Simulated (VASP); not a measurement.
Write the native input for VASP 6.6.1 that does the following.

```yaml
Task: relaxation of cell and atoms
Functional: PBE
Potentials_or_basis: VASP PAW PBE potentials, release 64 (Hf_pv, F)
Cutoff: 600 eV
k_mesh: 6 × 6 × 4
Occupations: gaussian, width 0.1 eV
Spin: no spin polarisation
Dipole_correction: no
Further_INCAR_settings: ALGO = Normal; EDIFF = 1e-07; IBRION = 2; EDIFFG = -0.04; NSW = 90; ISIF = 3
```

The structure of HfF5 lies in POSCAR:

```
HfF5
1.0
    5.0971220800      0.0000000000      0.0000000000
   -2.5485610400      4.4142372000      0.0000000000
    0.0000000000      0.0000000000      3.9665350900
Hf F
1 5
Direct
    0.0000000000      0.0000000000      0.0000000000
    0.3333333300      0.6666666700      0.0000000000
    0.6666666700      0.3333333300      0.0000000000
    0.5000000000      0.0000000000      0.5000000000
    0.5000000000      0.5000000000      0.5000000000
    0.0000000000      0.5000000000      0.5000000000
```

The cell was generated, and may not be a known phase.

These files were run (other wordings do the same):

INCAR

```
SYSTEM = HfF5
  PREC = Accurate
  ENCUT = 600
  EDIFF = 1E-7
  ISMEAR = 0
  SIGMA = 0.1
  LREAL = .False.
  LASPH = .True.
  NELM = 100
  ALGO = Normal
  ISIF = 3
  LWAVE = .False.
  LCHARG = .False.
  GGA = PE
  IBRION = 2
  NSW = 90
  EDIFFG = -0.04
```

KPOINTS

```
Automatic mesh
0
Gamma
  6 6 4
  0 0 0
```

Potentials or basis: VASP PAW PBE potentials, release 64 (Hf_pv, F).

Launch:

```bash
$ cat potpaw_PBE.64/Hf_pv/POTCAR potpaw_PBE.64/F/POTCAR > POTCAR
$ mpirun -np 1 vasp_std > vasp.out
```

It gave:

```json
{
 "Relaxed volume": "10.20 Å³/atom",
 "Relaxed cell": "a = 4.041 Å, b = 4.041 Å, c = 4.329 Å, α = 90.00°, β = 90.00°, γ = 120.00°",
 "Space group after relaxing (to 0.1 Å)": "P6/mmm (No. 191)",
 "Pressure after relaxing": "0.0 GPa",
 "Band gap on the k mesh": "zero (an odd number of electrons rules out a gap without spin polarisation)"
}
```

Caveat: the k points lie up to 0.36 Å⁻¹ apart in the final cell, too coarse for converged energies and pressures of a metal; the volume moved by over 15 % at a fixed basis, so the end points are rough; spin-orbit coupling is left out, which moves the levels of the heavy elements; an odd number of electrons without spin polarisation forces a metal; a magnetic or distorted state may lie lower.

Wall time 8.9 min on 1 thread of Intel(R) Xeon(R) 6975P-C (Granite Rapids), on a shared host, peak memory 0.28 GiB.
